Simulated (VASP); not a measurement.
Fe2O3, 10 atoms in the cell. The structure is trigonal, space group R-3c (No. 167). The conventional cell has a = 5.038 Å, b = 5.038 Å, c = 13.772 Å, α = 90.00°, β = 90.00°, γ = 120.00°. Fe (site symmetry 3) has 6 O at 1.95 to 2.12 Å within 2.6 Å. Within 2.9 Å of O (site symmetry 2) lie 4 Fe at 1.95 to 2.12 Å and 8 O at 2.67 to 2.89 Å. 

- Program: VASP 6.6.1
- Task: single point
- Functional: PBE
- Potentials or basis: VASP PAW PBE potentials, release 64 (Fe_sv, O)
- Cutoff: 700 eV
- k mesh: 5 × 5 × 5
- Occupations: fermi-dirac, width 0.05 eV
- Spin: collinear spin, ferromagnetic start
- Starting moments: [4.0, 4.0, 4.0, 4.0, 0.0, 0.0, 0.0, 0.0, 0.0, 0.0] μB
- Dipole correction: no
- Further INCAR settings: ALGO = Normal; EDIFF = 1e-06; NBANDS = 65

Potentials or basis: VASP PAW PBE potentials, release 64 (Fe_sv, O).

Run with:

```console
$ cat potpaw_PBE.64/Fe_sv/POTCAR potpaw_PBE.64/O/POTCAR > POTCAR
$ mpirun -np 1 vasp_std > vasp.out
```

Hardware: 1 thread of Intel(R) Xeon(R) Platinum 8559C (Emerald Rapids), on a shared host.

Estimate the wall time of this run.

Run time: 8.5 min on 1 thread of Intel(R) Xeon(R) Platinum 8559C (Emerald Rapids), with other jobs on the host, peak memory 0.54 GiB. Counts: scf iterations 18, k points 19.
